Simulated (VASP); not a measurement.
Here is a VASP 6.6.1 calculation.

INCAR

```
SYSTEM = ReBr2
PREC = Accurate ; ENCUT = 600
EDIFF = 1E-7 ; ISMEAR = 0
SIGMA = 0.1 ; LREAL = .FALSE.
LASPH = .TRUE. ; NELM = 60
ALGO = Normal ; ISIF = 3
LWAVE = .FALSE. ; LCHARG = .FALSE.
GGA = PE ; IBRION = 2
NSW = 100 ; EDIFFG = -0.01
```

Contents of KPOINTS:

```
regular mesh
0
G
  12 12 12
  0 0 0
```

POSCAR

```
ReBr2
1.0
    0.0000000000      3.1454413821      3.1454413821
    3.1454413821      0.0000000000      3.1454413821
    3.1454413821      3.1454413821      0.0000000000
Re Br
1 2
Direct
    0.0000000000      0.0000000000      0.0000000000
    0.2500000000      0.2500000000      0.2500000000
    0.7500000000      0.7500000000      0.7500000000
```

Potentials or basis: VASP PAW PBE potentials, release 64 (Re, Br).

Run with:

```bash
$ cat potpaw_PBE.64/Re/POTCAR potpaw_PBE.64/Br/POTCAR > POTCAR
$ mpirun -np 1 vasp_std > vasp.out
```

(1) Estimate the space group after relaxing (to 0.1 Å).

(2) Estimate the relaxed cell.

(3) Estimate the band gap on the k mesh.

(4) Estimate the relaxed volume.

Results:

(1) Fm-3m (No. 225).

(2) a = 4.452 Å, b = 4.452 Å, c = 4.452 Å, α = 60.00°, β = 60.00°, γ = 60.00°.

(3) zero (an odd number of electrons rules out a gap without spin polarisation).

(4) 20.79 Å³/atom.

Caveat: spin-orbit coupling is left out, which moves the levels of the heavy elements; an odd number of electrons without spin polarisation forces a metal; a magnetic or distorted state may lie lower.

Cost: the PBE cell relaxation behind this (3 atoms in its input) needed 4.5 min (wall time) on one MPI rank of Intel Xeon 8259CL. The host was shared with other jobs, which can slow a run.
